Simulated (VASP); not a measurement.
# CF4 in VASP: notebook

CF4 is run at these levels: PBE+D3(BJ), HSE06+D3(BJ); tasks: single point.

All numbers are computed with VASP 6.6.1; they aren't measurements. Logs are shortened: lines on timing, memory, paths and dates and some standing lists are left out, and cuts for length are marked.

### Step 1. The cell of the first run

The cell holds a molecule in a box, 5 atoms: a = 12.543 Å, b = 13.043 Å, c = 13.543 Å, α = 90.00°, β = 90.00°, γ = 90.00°.

### Step 2. Single point, PBE+D3(BJ)

File INCAR:

```
SYSTEM = CF4
ALGO = Normal
EDIFF = 1E-6
ENCUT = 520
GGA = PE
GGA_COMPAT = .FALSE.
ISIF = 2
ISMEAR = 0
IVDW = 12
LASPH = .TRUE.
LCHARG = .TRUE.
LELF = .TRUE.
LREAL = .FALSE.
LVHAR = .TRUE.
LWAVE = .FALSE.
NBANDS = 24
NELM = 120
NELMDL = -8
PREC = Accurate
SIGMA = 0.005
```

File KPOINTS:

```
k-points
0
G
  1 1 1
  0 0 0
```

File POSCAR:

```
CF4
1.0
   12.5430149288      0.0000000000      0.0000000000
    0.0000000000     13.0430149288      0.0000000000
    0.0000000000      0.0000000000     13.5430149288
C F
1 4
Direct
    0.5029316100      0.5049292900      0.5007954100
    0.4150105600      0.4722389300      0.4547823500
    0.4813564000      0.5208549700      0.5962131100
    0.5794551700      0.4341370100      0.4925754800
    0.5358998400      0.5924861200      0.4596129300
```

Potentials or basis: VASP PAW PBE potentials, release 64 (C, F).

Launch:

```sh
$ cat potpaw_PBE.64/C/POTCAR potpaw_PBE.64/F/POTCAR > POTCAR
$ mpirun -np 1 vasp_gam > vasp.out
```

OUTCAR:

```text
SYSTEM = CF4
   EDIFF = 1E-6
   ENCUT = 520
   GGA = PE
   ISIF = 2
   ISMEAR = 0
   IVDW = 12
   LASPH = .TRUE.
   LREAL = .FALSE.
   NELM = 120
   NELMDL = -8
   PREC = Accurate
 IVDW          = 12

 ion  position               nearest neighbor table
   1  0.503  0.505  0.501-   5 1.34   4 1.34   3 1.34   2 1.34
   2  0.415  0.472  0.455-   1 1.34
   3  0.481  0.521  0.596-   1 1.34
   4  0.579  0.434  0.493-   1 1.34
   5  0.536  0.592  0.460-   1 1.34

  LATTYP: Found a simple orthorhombic cell.
 ALAT       =    12.5430149288
 B/A-ratio  =     1.0398628243
 C/A-ratio  =     1.0797256486

  Lattice vectors:

 A1 = (  12.5430149288,   0.0000000000,   0.0000000000)
 A2 = (   0.0000000000,  13.0430149288,   0.0000000000)
 A3 = (   0.0000000000,   0.0000000000,  13.5430149288)

Analysis of symmetry for initial positions (statically):
=====================================================================
 Subroutine PRICEL returns:
 Original cell was already a primitive cell.

 Routine SETGRP: Setting up the symmetry group for a
 simple orthorhombic supercell.

 Subroutine GETGRP returns: Found  1 space group operations
 (whereof  1 operations were pure point group operations)
 out of a pool of  8 trial point group operations.

The static configuration has the point symmetry C_1 .

Analysis of symmetry for dynamics (positions and initial velocities):
=====================================================================
 Subroutine PRICEL returns:
 Original cell was already a primitive cell.

 Routine SETGRP: Setting up the symmetry group for a
 simple orthorhombic supercell.

 Subroutine GETGRP returns: Found  1 space group operations
 (whereof  1 operations were pure point group operations)
 out of a pool of  8 trial point group operations.

The dynamic configuration has the point symmetry C_1 .

 Subroutine INISYM returns: Found  1 space group operations
 (whereof  1 operations are pure point group operations),
 and found     1 'primitive' translations

----------------------------------------------------------------------------------------

                                     Primitive cell

  volume of cell :    2215.6201

  direct lattice vectors                    reciprocal lattice vectors
    12.543014929  0.000000000  0.000000000     0.079725649  0.000000000  0.000000000
     0.000000000 13.043014929  0.000000000     0.000000000  0.076669390  0.000000000
     0.000000000  0.000000000 13.543014929     0.000000000  0.000000000  0.073838802

  length of vectors
    12.543014929 13.043014929 13.543014929     0.079725649  0.076669390  0.073838802

  position of ions in fractional coordinates (direct lattice)
     0.502931610  0.504929290  0.500795410
     0.415010560  0.472238930  0.454782350
     0.481356400  0.520854970  0.596213110
     0.579455170  0.434137010  0.492575480
     0.535899840  0.592486120  0.459612930

  ion indices of the primitive-cell ions
   primitive index   ion index
                 1           1
                 2           2
                 3           3
                 4           4
                 5           5

----------------------------------------------------------------------------------------

 KPOINTS: k-points

Automatic generation of k-mesh.
 Grid dimensions read from file:
 generate k-points for:    1    1    1

 Generating k-lattice:

  Cartesian coordinates                     Fractional coordinates (reciprocal lattice)
     0.079725649  0.000000000  0.000000000     1.000000000  0.000000000  0.000000000
     0.000000000  0.076669390  0.000000000     0.000000000  1.000000000  0.000000000
     0.000000000  0.000000000  0.073838802     0.000000000  0.000000000  1.000000000

  Length of vectors
     0.079725649  0.076669390  0.073838802

  Shift w.r.t. Gamma in fractional coordinates (k-lattice)
     0.000000000  0.000000000  0.000000000

 Subroutine IBZKPT returns following result:
 ===========================================

 Found      1 irreducible k-points:

 Following reciprocal coordinates:
            Coordinates               Weight
  0.000000  0.000000  0.000000      1.000000
   k-points           NKPTS =      1   k-points in BZ     NKDIM =      1   number of bands    NBANDS=     24
   number of dos      NEDOS =    301   number of ions     NIONS =      5
   total plane-waves  NPLWV = ******
   dimension x,y,z NGX =    96 NGY =   98 NGZ =  108
   dimension x,y,z NGXF=   192 NGYF=  196 NGZF=  216
   ions per type =               1   4
   NGX,Y,Z   is equivalent  to a cutoff of  12.72, 12.49, 13.26 a.u.
   NGXF,Y,Z  is equivalent  to a cutoff of  25.45, 24.98, 26.51 a.u.
 SYSTEM =  CF4
   PREC   = accura    normal or accurate (medium, high low for compatibility)
   ISTART =      0    job   : 0-new  1-cont  2-samecut
   ICHARG =      2    charge: 1-file 2-atom 10-const
   ISPIN  =      1    spin polarized calculation?
   LNONCOLLINEAR =      F non collinear calculations
   LSORBIT =      F    spin-orbit coupling
   LASPH  =      T    aspherical Exc in radial PAW
   ENCUT  =  520.0 eV  38.22 Ry    6.18 a.u.  23.32 24.25 25.18*2*pi/ulx,y,z
   NELM   =    120;   NELMIN=  2; NELMDL= -8     # of ELM steps
   EDIFF  = 0.1E-05   stopping-criterion for ELM
   LREAL  =      F    real-space projection
   EDIFFG = 0.1E-04   stopping-criterion for IOM
   NSW    =      0    number of steps for IOM
   IBRION =     -1    ionic relax: 0-MD 1-quasi-New 2-CG
   NFREE  =      0    steps in history (QN), initial steepest desc. (CG)
   ISIF   =      2    stress and relaxation
   ISYM   =      2    0-nonsym 1-usesym 2-fastsym
   POTIM  = 0.5000    time-step for ionic-motion
   TEBEG  =    0.0;   TEEND  =   0.0 temperature during run
   PSTRESS=    0.0 pullay stress
   NELECT =      32.0000    total number of electrons
   NUPDOWN=      -1.0000    fix difference up-down
   EMIN   =  10.00;   EMAX   =-10.00  energy-range for DOS
   EFERMI =   0.00;   METHOD = LEGACY
   ISMEAR =     0;   SIGMA  =   0.01  broadening in eV -4-tet -1-fermi 0-gaus
   EFERMI_NEDOS =   21; number of points for ismear=-14 and -15
   IALGO  =     38    algorithm
   IMIX   =      4    mixing-type and parameters
     AMIX     =   0.40;   BMIX     =  1.00
     AMIX_MAG =   1.60;   BMIX_MAG =  1.00
  volume/ion in A,a.u.               =     443.12      2990.35
  Fermi-wavevector in a.u.,A,eV,Ry     =   0.398682  0.753399  2.162607  0.158947
  Thomas-Fermi vector in A             =   1.346378
   LORBIT       =      0    0 simple, 1 ext, 2 COOP (PROOUT), +10 PAW based schemes
   GGA     = PE    functional components
   LHFCALC =     F    Hartree Fock is set to
   AEXX    =    0.0000 exact exchange contribution
   IVDW    =    12    specifies the selected vdW correction
   LEPSILON=     F    determine dielectric tensor
   LRPA    =     F    only Hartree local field effects (RPA)
 non-spin polarized calculation
 Gauss-broadening in eV      SIGMA  =   0.01
  energy-cutoff  :      520.00
  volume of cell :     2215.62
 maximum number of plane-waves:     29831
 NGX is ok and might be reduce to    96
   NGX = 47   NGY = 49   NGZ = 51

 number of electron      31.9999994 magnetization

 Free energy of the ion-electron system (eV)
  ---------------------------------------------------
  ext. energy  EPLUGINS =         0.00000000
  ---------------------------------------------------
  free energy    TOTEN  =       -25.59561812 eV

  energy without entropy =      -25.59561812  energy(sigma->0) =      -25.59561812

 E-fermi : -10.2104     XC(G=0):  -0.4746

 val. band max:      -10.2942266075   @ k =   0.0000   0.0000   0.0000
 cond. band min:      -0.3779288469   @ k =   0.0000   0.0000   0.0000
 fundamental gap:      9.9162977607
 Fermi energy:       -10.2103857612

 k-point     1 :       0.0000    0.0000    0.0000
  band No.  band energies     occupation
      1     -34.6338      2.00000
      2     -31.6978      2.00000
      3     -31.6976      2.00000
      4     -31.6976      2.00000
      5     -18.1058      2.00000
      6     -15.7151      2.00000
[... 16 lines left out ...]
     23       0.9289      0.00000
     24       1.4466      0.00000

------------------------ aborting loop because EDIFF is reached ----------------------------------------

 Edisp (eV)   -0.04884

 E8    (eV) :    -0.0137

  FORCE on cell =-STRESS in cart. coord.  units (eV):
  Direction    XX          YY          ZZ          XY          YZ          ZX
  --------------------------------------------------------------------------------------
  -------------------------------------------------------------------------------------
  Total       0.58734     0.58635     0.58523    -0.00029     0.00025    -0.00027
  in kB       0.42472     0.42401     0.42320    -0.00021     0.00018    -0.00019
  external pressure =        0.42 kB  Pullay stress =        0.00 kB

 VOLUME and BASIS-vectors are now :
 -----------------------------------------------------------------------------
  energy-cutoff  :      520.00
  volume of cell :     2215.62
      direct lattice vectors                 reciprocal lattice vectors
    12.543014929  0.000000000  0.000000000     0.079725649  0.000000000  0.000000000
     0.000000000 13.043014929  0.000000000     0.000000000  0.076669390  0.000000000
     0.000000000  0.000000000 13.543014929     0.000000000  0.000000000  0.073838802

 POSITION                                       TOTAL-FORCE (eV/Angst)
 -----------------------------------------------------------------------------------
      6.30828      6.58580      6.78228        -0.000411     -0.000766     -0.000158
      5.20548      6.15942      6.15912        -0.363851     -0.141496     -0.206251
      6.03766      6.79352      8.07452        -0.089032      0.069440      0.426774
      7.26811      5.66246      6.67096         0.316686     -0.304019     -0.036665
      6.72180      7.72781      6.22454         0.136608      0.376841     -0.183700
 -----------------------------------------------------------------------------------
    total drift:                               -0.000972      0.001919     -0.001148

  FREE ENERGIE OF THE ION-ELECTRON SYSTEM (eV)
  ---------------------------------------------------
  free  energy   TOTEN  =       -25.6444556606 eV

  energy  without entropy=      -25.6444556606  energy(sigma->0) =      -25.64445566
```

Wall time 5 min (1 thread of Intel Xeon 8481C, shared host); peak memory 1.6 GiB.

What came out:

| Quantity | Value |
| --- | --- |
| Free energy | -25.6445 eV |
| Largest force | 0.442 eV/Å |
| Gap between the frontier levels | 9.92 eV |
| Dispersion energy per atom | -0.010 eV |

Forces in eV/Å, atoms in the order of the input:
```
C    0.000 -0.001  0.000
F   -0.364 -0.141 -0.206
F   -0.089  0.069  0.427
F    0.317 -0.304 -0.037
F    0.137  0.377 -0.184
```

### Step 3. Single point, HSE06+D3(BJ)

POSCAR is that of step 2.

File INCAR.step1:

```
SYSTEM = CF4
PREC = Accurate
ENCUT = 520
EDIFF = 1E-5
ISMEAR = 0
SIGMA = 0.005
LREAL = .False.
LASPH = .True.
NELM = 120
ALGO = Normal
ISIF = 2
LWAVE = .True.
NBANDS = 24
GGA = PE
GGA_COMPAT = .False.
NELMDL = -8
```

File INCAR.step2:

```
SYSTEM = CF4
PREC = Accurate
ENCUT = 520
EDIFF = 1E-6
ISMEAR = 0
SIGMA = 0.005
LREAL = .False.
LASPH = .True.
NELM = 120
ALGO = Normal
ISIF = 2
LWAVE = .False.
LCHARG = .True.
GGA = PE
LHFCALC = .True.
HFSCREEN = 0.2079
PRECFOCK = Normal
IVDW = 12
VDW_S6 = 1.0
VDW_S8 = 2.31
VDW_A1 = 0.383
VDW_A2 = 5.685
LELF = .True.
LVHAR = .True.
NBANDS = 24
ISTART = 1
GGA_COMPAT = .False.
```

File KPOINTS:

```
Automatic mesh
0
Gamma
  1 1 1
  0 0 0
```

Potentials or basis: VASP PAW PBE potentials, release 64 (C, F).

Launch:

```sh
$ cat potpaw_PBE.64/C/POTCAR potpaw_PBE.64/F/POTCAR > POTCAR
$ cp INCAR.step1 INCAR
$ mpirun -np 1 vasp_gam > vasp.out
$ cp INCAR.step2 INCAR
$ mpirun -np 1 vasp_gam > vasp.out
```

Wall time 17 min (1 thread of Intel Xeon 8481C, shared host); peak memory 1.8 GiB.

Results (log left out):

```yaml
Free_energy: -33.3227 eV
Largest_force: 0.584 eV/Å
Gap_between_the_frontier_levels: 11.94 eV
Dispersion_energy_per_atom: -0.005 eV
```

Forces on the atoms (eV/Å):
```
C   -0.001 -0.001  0.000
F    0.482  0.186  0.272
F    0.118 -0.090 -0.564
F   -0.419  0.404  0.049
F   -0.180 -0.499  0.244
```

Levels at points of the mesh, in eV from the valence-band top:
```
           k point  band 14  band 15  band 16  band 17  band 18  band 19
(0.00, 0.00, 0.00)     0.00     0.00     0.00    11.94    12.70    12.85
```

Caveat: the PAW data sets were made with another functional, which shifts forces and pressure a little.
